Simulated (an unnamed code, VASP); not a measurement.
**Y: VASP beside the unnamed code**

```xyz
1
Lattice="3.4491 0.0000 0.0000 -1.7246 2.9870 0.0000 0.0000 0.0000 3.2352" Properties=species:S:1:pos:R:3 pbc="T T T"
Y     0.0000    0.0000    0.0000
```

Alike in both runs: functional PBE; k mesh 6 × 6 × 6; occupations gaussian, width 0.1 eV; no spin polarisation.

The unnamed code relaxed the structure, and its values are those at the end. VASP's run is a single point on that final structure, the one shown.

|  | VASP | unnamed code |
| --- | --- | --- |
| version | VASP 6.6.1 | unnamed code |
| potentials or method | VASP PAW PBE potentials, release 64 (Y_sv) | scalar-relativistic, plane waves, PAW |
| plane-wave cutoff (eV) | 520 | 420 |
| valence electrons in the cell | 11 | 11 |

```tsv
	VASP	unnamed code	unnamed code less VASP
gap on the k mesh at the Fermi level (eV)	none	none	-
pressure (GPa)	-0.1	0.0	+0.10
```

A gap of «none» marks a metal or a gap that the smearing closes.

Cost of the runs:

- unnamed code: 3.4 s of wall time on 1 thread of an Arm Neoverse N1, started by `dft run input.yaml --threads 1 --pin off --max-ram 2560MiB --backend cpu --events-out ev --progress --plain --runs-dir out`.

Each time is that of a single run on a shared host, so it is rough. The unnamed code's time covers its whole relaxation, of 3 steps. The unnamed code was a development build. These times show the scale of the cost.
